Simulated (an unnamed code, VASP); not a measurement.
# One calculation of Ge2Sb2Te5, two programs

```
Ge Sb Te
1.0
     4.29399    0.00000    0.00000
    -2.14700    3.71871    0.00000
     0.00000    0.00000   17.62339
Ge Sb Te
2 2 5
Direct
  0.33333 0.66667 0.90175
  0.66667 0.33333 0.09825
  0.00000 0.00000 0.69043
  0.00000 0.00000 0.30957
  0.00000 0.00000 0.00000
  0.66667 0.33333 0.80584
  0.33333 0.66667 0.19416
  0.33333 0.66667 0.59336
  0.66667 0.33333 0.40664
```

Alike in both runs: functional PBE; k mesh 9 × 9 × 2; occupations gaussian, width 0.01 eV; no spin polarisation.

The unnamed code relaxed the structure, and its values are those at the end. VASP's run is a single point on that final structure, the one shown.

|  | VASP | unnamed code |
| --- | --- | --- |
| version | VASP 6.6.1 | unnamed code |
| potentials or method | VASP PAW PBE potentials, release 64 (Ge_d, Sb, Te) | scalar-relativistic, plane waves |
| plane-wave cutoff (eV) | 500 | 1120 |
| valence electrons in the cell | 68 | 138 |

|  | VASP | unnamed code | unnamed code less VASP |
| --- | --- | --- | --- |
| gap on the k mesh at the Fermi level (eV) | 0.57 | 0.57 | -0.002 |
| least direct gap on the mesh (eV) | 0.57 | 0.57 | -0.002 |
| pressure (GPa) | -0.3 | 0.0 | +0.26 |
| rms of the force components (eV/Å) | 0.006 | 0.000 | -0.0060 |

VASP's potentials hold 68 valence electrons a cell and the unnamed code's 138, so a difference there can come from the potentials and not from the codes.

Spin-orbit coupling is off throughout.

Run times:

|  | unnamed code | VASP |
| --- | --- | --- |
| wall time | 11 min | not given |
| run on | 4 threads | 1 core |
| processor | virtual AMD Turin (Zen 5) | virtual AMD Turin |
| launch command | `dft run input.yaml --threads 4 --pin off --max-ram 10240MiB --backend cpu --events-out ev --progress --plain --runs-dir out` | `mpirun -np 1 vasp_std > vasp.out` |

Each time is that of a single run on a host shared with other jobs, which can slow it. The unnamed code's time covers its whole relaxation, of 8 steps. The unnamed code was a development build. These times show the scale of the cost.
